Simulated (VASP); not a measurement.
A run of VASP 6.6.1:

The input INCAR:

```
SYSTEM = Re
PREC = Accurate ; ENCUT = 600
EDIFF = 1E-6 ; ISMEAR = -1
SIGMA = 0.1 ; LREAL = .False.
LASPH = .True. ; NELM = 100
ALGO = Normal ; ISIF = 3
LWAVE = .False. ; LCHARG = .False.
GGA = CA ; IBRION = 2
NSW = 80 ; EDIFFG = -0.01
```

File KPOINTS:

```
regular mesh
0
Gamma
  8 8 12
  0 0 0
```

File POSCAR:

```
Re
1.0
    4.3646887072      0.0000000000      0.0000000000
   -2.1823443536      3.7799313000      0.0000000000
    0.0000000000      0.0000000000      2.6755541775
Re
3
Direct
    0.0000000000      0.0000000000      0.0000000000
    0.3333333333      0.6666666667      0.5000000000
    0.6666666667      0.3333333333      0.5000000000
```

Potentials or basis: VASP PAW LDA potentials, release 64 (Re).

Run with:

```bash
$ cat potpaw_LDA.64/Re/POTCAR > POTCAR
$ mpirun -np 1 vasp_std > vasp.out
```

Hardware: 1 thread of Intel Xeon 8481C, with other jobs on the host.

Task: Estimate the wall time of this run.

Result: Run time: 2.4 min on 1 thread of Intel Xeon 8481C (shared host), peak memory 0.2 GiB. Counts: scf iterations 50, k points 70, ion steps 6.
